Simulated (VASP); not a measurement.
# InAs in VASP: single point with PBE+D3(BJ)

Aim: the single point of InAs with PBE+D3(BJ).

All numbers are computed with VASP 6.6.1; they aren't measurements. Logs are shortened: lines on timing, memory, paths and dates and some standing lists are left out, and cuts for length are marked.

### 1 The cell of the first run

The cell holds a slab with vacuum, 4 atoms: a = 4.322 Å, b = 4.322 Å, c = 21.739 Å, α = 90.00°, β = 90.00°, γ = 120.00°.

### 2 Single point, PBE+D3(BJ)

Input file INCAR:

```
SYSTEM = InAs
PREC = Accurate
ENCUT = 400
EDIFF = 1E-6
ISMEAR = 0
SIGMA = 0.1
LREAL = .False.
LASPH = .True.
NELM = 120
ALGO = Normal
ISIF = 2
LWAVE = .False.
LCHARG = .True.
LDIPOL = .True.
IDIPOL = 3
DIPOL = 0.5 0.5 0.288
GGA = PE
IVDW = 12
LELF = .True.
LVHAR = .True.
LVACPOTAV = .True.
NBANDS = 26
GGA_COMPAT = .False.
NELMDL = -8
```

Input file KPOINTS:

```
Automatic mesh
0
Gamma
  6 6 1
  0 0 0
```

Input file POSCAR:

```
InAs
1.0
    4.3220706691      0.0000000000      0.0000000000
   -2.1610353346      3.7430229964      0.0000000000
    0.0000000000      0.0000000000     21.7386927198
As In
2 2
Direct
    0.0000000000      0.0000000000      0.1840037049
    0.3333333333      0.6666666667      0.3557112058
    0.3333333333      0.6666666667      0.2245875152
    0.6666666667      0.3333333333      0.3881876812
```

Potentials or basis: VASP PAW PBE potentials, release 64 (As, In_d).

On the command line:

```
> cat potpaw_PBE.64/As/POTCAR potpaw_PBE.64/In_d/POTCAR > POTCAR
> mpirun -np 1 vasp_std > vasp.out
```

OUTCAR:

```text
SYSTEM = InAs
   PREC = Accurate
   ENCUT = 400
   EDIFF = 1E-6
   ISMEAR = 0
   LREAL = .False.
   LASPH = .True.
   NELM = 120
   ISIF = 2
   GGA = PE
   IVDW = 12
   NELMDL = -8
 IVDW          = 12

 ion  position               nearest neighbor table
   1  0.000  0.000  0.184-   3 2.65   3 2.65   3 2.65
   2  0.333  0.667  0.356-   4 2.59   4 2.59   4 2.59   3 2.85
   3  0.333  0.667  0.225-   1 2.65   1 2.65   1 2.65   2 2.85
   4  0.667  0.333  0.388-   2 2.59   2 2.59   2 2.59

  LATTYP: Found a hexagonal cell.
 ALAT       =     4.3220706691
 C/A-ratio  =     5.0296939555

  Lattice vectors:

 A1 = (   4.3220706691,   0.0000000000,   0.0000000000)
 A2 = (  -2.1610353346,   3.7430229964,   0.0000000000)
 A3 = (   0.0000000000,   0.0000000000,  21.7386927198)

Analysis of symmetry for initial positions (statically):
=====================================================================
 Subroutine PRICEL returns:
 Original cell was already a primitive cell.

 Routine SETGRP: Setting up the symmetry group for a
 hexagonal supercell.

 Subroutine GETGRP returns: Found  6 space group operations
 (whereof  6 operations were pure point group operations)
 out of a pool of 24 trial point group operations.

The static configuration has the point symmetry C_3v.

Analysis of symmetry for dynamics (positions and initial velocities):
=====================================================================
 Subroutine PRICEL returns:
 Original cell was already a primitive cell.

 Routine SETGRP: Setting up the symmetry group for a
 hexagonal supercell.

 Subroutine GETGRP returns: Found  6 space group operations
 (whereof  6 operations were pure point group operations)
 out of a pool of 24 trial point group operations.

The dynamic configuration has the point symmetry C_3v.

 Subroutine INISYM returns: Found  6 space group operations
 (whereof  6 operations are pure point group operations),
 and found     1 'primitive' translations

----------------------------------------------------------------------------------------

                                     Primitive cell

  volume of cell :     351.6801

  direct lattice vectors                    reciprocal lattice vectors
     4.322070669  0.000000000  0.000000000     0.231370581  0.133581867  0.000000000
    -2.161035335  3.743022996  0.000000000     0.000000000  0.267163734  0.000000000
     0.000000000  0.000000000 21.738692720     0.000000000  0.000000000  0.046000926

[... 71 lines left out ...]
   EDIFFG = 0.1E-04   stopping-criterion for IOM
   NSW    =      0    number of steps for IOM
   IBRION =     -1    ionic relax: 0-MD 1-quasi-New 2-CG
   NFREE  =      0    steps in history (QN), initial steepest desc. (CG)
   ISIF   =      2    stress and relaxation
   ISYM   =      2    0-nonsym 1-usesym 2-fastsym
   POTIM  = 0.5000    time-step for ionic-motion
   TEBEG  =    0.0;   TEEND  =   0.0 temperature during run
   PSTRESS=    0.0 pullay stress
   NELECT =      36.0000    total number of electrons
   NUPDOWN=      -1.0000    fix difference up-down
   EMIN   =  10.00;   EMAX   =-10.00  energy-range for DOS
   EFERMI =   0.00;   METHOD = LEGACY
   ISMEAR =     0;   SIGMA  =   0.10  broadening in eV -4-tet -1-fermi 0-gaus
   EFERMI_NEDOS =   21; number of points for ismear=-14 and -15
   IALGO  =     38    algorithm
   IMIX   =      4    mixing-type and parameters
     AMIX     =   0.40;   BMIX     =  1.00
     AMIX_MAG =   1.60;   BMIX_MAG =  1.00
  volume/ion in A,a.u.               =      87.92       593.31
  Fermi-wavevector in a.u.,A,eV,Ry     =   0.765819  1.447189  7.979537  0.586479
  Thomas-Fermi vector in A             =   1.866023
   LORBIT       =      0    0 simple, 1 ext, 2 COOP (PROOUT), +10 PAW based schemes
   GGA     = PE    functional components
   LHFCALC =     F    Hartree Fock is set to
   AEXX    =    0.0000 exact exchange contribution
   IVDW    =    12    specifies the selected vdW correction
   LEPSILON=     F    determine dielectric tensor
   LRPA    =     F    only Hartree local field effects (RPA)
 non-spin polarized calculation
 Gauss-broadening in eV      SIGMA  =   0.10
  energy-cutoff  :      400.00
  volume of cell :      351.68
 maximum number of plane-waves:      6420
   NGX = 15   NGY = 15   NGZ = 71

 number of electron      35.9999987 magnetization

 dipolmoment           0.000000      0.000000     -0.199687 electrons x Angstroem

 Free energy of the ion-electron system (eV)
  ---------------------------------------------------
  ext. energy  EPLUGINS =         0.00000000
  ---------------------------------------------------
  free energy    TOTEN  =       -14.06535484 eV

  energy without entropy =      -14.06164437  energy(sigma->0) =      -14.06349961

 E-fermi :  -1.3704     XC(G=0):  -3.5353

 val. band max:       -1.3765389561   @ k =   0.0000   0.0000   0.0000
 cond. band min:      -1.1642354147   @ k =   0.3333   0.3333   0.0000
 fundamental gap:      0.2123035413
 Fermi energy:        -1.3704108390

 k-point     1 :       0.0000    0.0000    0.0000
  band No.  band energies     occupation
      1     -16.7995      2.00000
      2     -16.6977      2.00000
      3     -16.6977      2.00000
      4     -16.6098      2.00000
      5     -16.6098      2.00000
      6     -15.5857      2.00000
[... 192 lines left out ...]
     25       4.3084      0.00000
     26       4.6511      0.00000

------------------------ aborting loop because EDIFF is reached ----------------------------------------

 Edisp (eV)   -0.83143

 E8    (eV) :    -0.4014

  FORCE on cell =-STRESS in cart. coord.  units (eV):
  Direction    XX          YY          ZZ          XY          YZ          ZX
  --------------------------------------------------------------------------------------
  -------------------------------------------------------------------------------------
  Total       0.34493     0.34493    -0.36303    -0.00000     0.00000    -0.00000
  in kB       1.57141     1.57141    -1.65389    -0.00000     0.00000    -0.00000
  external pressure =        0.50 kB  Pullay stress =        0.00 kB

 VOLUME and BASIS-vectors are now :
 -----------------------------------------------------------------------------
  energy-cutoff  :      400.00
  volume of cell :      351.68
      direct lattice vectors                 reciprocal lattice vectors
     4.322070669  0.000000000  0.000000000     0.231370581  0.133581867  0.000000000
    -2.161035335  3.743022996  0.000000000     0.000000000  0.267163734  0.000000000
     0.000000000  0.000000000 21.738692720     0.000000000  0.000000000  0.046000926

 POSITION                                       TOTAL-FORCE (eV/Angst)
 -----------------------------------------------------------------------------------
      0.00000      0.00000      4.00000        -0.000000     -0.000000      0.299358
     -0.00000      2.49535      7.73270         0.000000      0.000000      0.062784
     -0.00000      2.49535      4.88224        -0.000000      0.000000     -0.294231
      2.16104      1.24767      8.43869         0.000000     -0.000000     -0.067912
 -----------------------------------------------------------------------------------
    total drift:                               -0.000001     -0.000000      0.002994

  FREE ENERGIE OF THE ION-ELECTRON SYSTEM (eV)
  ---------------------------------------------------
  free  energy   TOTEN  =       -14.8967875872 eV

  energy  without entropy=      -14.8930771251  energy(sigma->0) =      -14.89493236

 vacuum level on the upper side and lower side of the slab         1.712         3.946
```

OSZICAR:

```text
N       E                     dE             d eps       ncg     rms          rms(c)
DAV:   1     0.248834093722E+03    0.24883E+03   -0.12975E+04   380   0.923E+02
DAV:   2     0.886812018961E+01   -0.23997E+03   -0.23605E+03   408   0.265E+02
DAV:   3    -0.142393037141E+02   -0.23107E+02   -0.22985E+02   454   0.110E+02
[... 21 lines left out ...]
DAV:  25    -0.140653472776E+02   -0.63476E-05   -0.25721E-07   304   0.238E-03    0.739E-04
DAV:  26    -0.140653517619E+02   -0.44843E-05   -0.18508E-07   318   0.152E-03    0.174E-04
DAV:  27    -0.140653535506E+02   -0.17887E-05   -0.58129E-08   292   0.747E-04    0.202E-04
DAV:  28    -0.140653545819E+02   -0.10313E-05   -0.42768E-08   284   0.641E-04    0.941E-05
DAV:  29    -0.140653548362E+02   -0.25428E-06   -0.79727E-09   288   0.387E-04
   1 F= -.14896788E+02 E0= -.14894932E+02  d E =-.371046E-02
```

stdout:

```text
POSCAR found type information on POSCAR AsIn
 POSCAR found :  2 types and       4 ions
 scaLAPACK will be used
 LDA part: xc-table for (Slater+PW92), standard interpolation
 POSCAR, INCAR and KPOINTS ok, starting setup
 FFT: planning ... GRIDC
 FFT: planning ... GRID_SOFT
 FFT: planning ... GRID
 WAVECAR not read
 entering main loop
 -----------------------------------------------------------------------------
|                                                                             |
|           W    W    AA    RRRRR   N    N  II  N    N   GGGG   !!!           |
|           W    W   A  A   R    R  NN   N  II  NN   N  G    G  !!!           |
|           W    W  A    A  R    R  N N  N  II  N N  N  G       !!!           |
|           W WW W  AAAAAA  RRRRR   N  N N  II  N  N N  G  GGG   !            |
|           WW  WW  A    A  R   R   N   NN  II  N   NN  G    G                |
|           W    W  A    A  R    R  N    N  II  N    N   GGGG   !!!           |
|                                                                             |
|     Did not find any points to average over, which means that no vacuum     |
|     field-free region was found. Please increase the size of  your cell     |
|     in the dimension of the dipole correction to obtain accurate            |
|     workfunction values.                                                    |
|                                                                             |
 -----------------------------------------------------------------------------
```

Wall time 2.3 min (1 thread of Intel Xeon 8481C, shared host); peak memory 0.34 GiB.

Results:

- Free energy: -14.8968 eV
- Largest force: 0.299 eV/Å
- Band gap on the k mesh: zero (filled and empty bands touch)
- Dispersion energy per atom: -0.208 eV

Forces on the atoms (eV/Å):
```
As   0.000  0.000  0.299
As   0.000  0.000  0.063
In   0.000  0.000 -0.294
In   0.000  0.000 -0.068
```

Caveat: spin-orbit coupling is left out, which moves the levels of the heavy elements.

The gap in the log of VASP goes by the Fermi energy; the results here count the filled bands.